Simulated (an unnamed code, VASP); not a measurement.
## One calculation of Cs3HfSc2, two programs

```
Cs Hf Sc
1.0
     6.46281    0.00000    0.00000
    -3.23141    5.59696    0.00000
     0.00000    0.00000    6.95069
Cs Hf Sc
3 1 2
Cartesian
  3.2314 0.0000 0.0000
  -1.6157 2.7985 0.0000
  1.6157 2.7985 0.0000
  0.0000 0.0000 3.4753
  0.0000 3.7313 3.4750
  3.2314 1.8657 3.4757
```

Alike in both runs: functional PBE; k mesh 3 × 3 × 4; occupations gaussian, width 0.1 eV; no spin polarisation.

The unnamed code relaxed the structure, and its values are those at the end. VASP's run is a single point on that final structure, the one shown.

|  | VASP | unnamed code |
| --- | --- | --- |
| version | VASP 6.6.1 | unnamed code |
| potentials or method | VASP PAW PBE potentials, release 64 (Cs_sv, Hf_pv, Sc_sv) | scalar-relativistic, plane waves, PAW |
| plane-wave cutoff (eV) | 520 | 420 |
| valence electrons in the cell | 59 | 75 |

```csv
,VASP,unnamed code,unnamed code less VASP
gap on the k mesh at the Fermi level (eV),none,none,-
pressure (GPa),0.1,0.0,-0.11
```

A gap of «none» marks a metal or a gap that the smearing closes. The functional is the same, so the differences come from potentials, cutoffs and numerics. VASP's potentials hold 59 valence electrons a cell and the unnamed code's 75, so a difference there can come from the potentials and not from the codes.

The k mesh is coarse, so the values compare programs but aren't converged. Spin-orbit coupling is off throughout.

Run times:

|  | unnamed code | VASP |
| --- | --- | --- |
| wall time | 66 s | not given |
| run on | 1 thread | 1 core |
| processor | Arm Neoverse V2 | virtual AMD Turin |
| launch command | `dft run input.yaml --threads 1 --pin off --max-ram 2560MiB --backend cpu --events-out ev --progress --plain --runs-dir out` | `mpirun -np 1 vasp_std > vasp.out` |

Each run was timed once on a host shared with other jobs, which can slow it. The unnamed code's time covers its whole relaxation, of 9 steps. The unnamed code was a development build.
